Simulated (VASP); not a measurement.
Crystal: MnF2.

```
CELL_PARAMETERS angstrom
4.87380 0.00000 0.00000
0.00000 4.87380 0.00000
0.00000 0.00000 3.31070
ATOMIC_POSITIONS crystal
Mn 0.00000 0.00000 0.00000
Mn 0.50000 0.50000 0.50000
F 0.30530 0.30530 0.00000
F 0.19470 0.80530 0.50000
F 0.69470 0.69470 0.00000
F 0.80530 0.19470 0.50000
```

Base run:

* Program: VASP 6.6.1
* Functional: PBE
* Potentials or basis: VASP PAW PBE potentials, release 64 (Mn_pv, F)
* Cutoff: 520 eV
* k mesh: 6 × 6 × 8
* Occupations: fermi-dirac, width 0.05 eV
* Spin: no spin polarisation

Its results: band gap on the k mesh zero (bands 27 and 28 overlap by 0.19 eV); pressure -15.7 GPa; largest force 0.031 eV/Å.

Task: The run is repeated on the same cell with these changes: functional from PBE to r2SCAN. What comes out?

Result: Band gap on the k mesh zero (bands 27 and 28 overlap by 0.17 eV); pressure -19.2 GPa; largest force 0.037 eV/Å.

Caveats: the cell stands under tension; the run has no spin polarisation; semilocal functionals often make such compounds metallic where correlation or magnetic order opens a gap, which also shifts bond lengths; the PAW data sets were made with another functional, which shifts forces and pressure a little (at least some runs).

Wall-clock times with 6 atoms in the input: PBE single point, 42 s; r2SCAN single point, 2.9 min. They ran on one MPI rank of Intel Xeon 6975P-C (Granite Rapids). Launch command: `mpirun -np 1 vasp_std > vasp.out`. This isn't a like-for-like benchmark. The hosts were shared with other jobs.
